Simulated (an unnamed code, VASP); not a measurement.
# HgTe: VASP beside the unnamed code

```
Hg Te
1.0
     4.65544    0.00000    0.00000
    -2.32772    4.03173    0.00000
     0.00000    0.00000   10.42319
Hg Te
3 3
Direct
  0.31614 0.31614 0.00000
  0.00000 0.68386 0.66667
  0.68386 0.00000 0.33333
  0.48557 0.48557 0.50000
  0.00000 0.51443 0.16667
  0.51443 0.00000 0.83333
```

Alike in both runs: task relaxation of cell and atoms; functional PBE; dispersion D3(BJ); k mesh 6 × 6 × 4; occupations gaussian, width 0.02 eV; no spin polarisation.

|  | VASP | unnamed code |
| --- | --- | --- |
| version | VASP 6.6.1 | unnamed code |
| potentials or method | VASP PAW PBE potentials, release 64 (Hg, Te), cutoff 600 eV | scalar-relativistic, plane waves, PAW |
| valence electrons in the cell | 54 | 108 |

|  | VASP | unnamed code | unnamed code less VASP |
| --- | --- | --- | --- |
| gap on the k mesh at the Fermi level, each at its own relaxed structure (eV) | 0.39 | 0.44 | +0.050 |
| relaxed volume (Å³/atom) | 30.34 | 30.24 | -0.093 |
| relaxed cell length with the largest relative difference (Å) | 4.527 | 4.518 | -0.0085 |

VASP's potentials hold 54 valence electrons a cell and the unnamed code's 108, so a difference there can come from the potentials and not from the codes.

Neither program's run includes spin-orbit coupling.

Cost of the runs:

- unnamed code: 280 s of wall time on 1 thread of an Intel Xeon at 2.5 GHz (Skylake/Cascade Lake), started by `dft run input.yaml --threads 1 --pin off --max-ram 2560MiB --backend cpu --events-out ev --progress --plain --runs-dir out`.

Each run was timed once on a shared host, so it is rough. The unnamed code's time covers its whole relaxation, of 6 steps. The unnamed code was a development build.
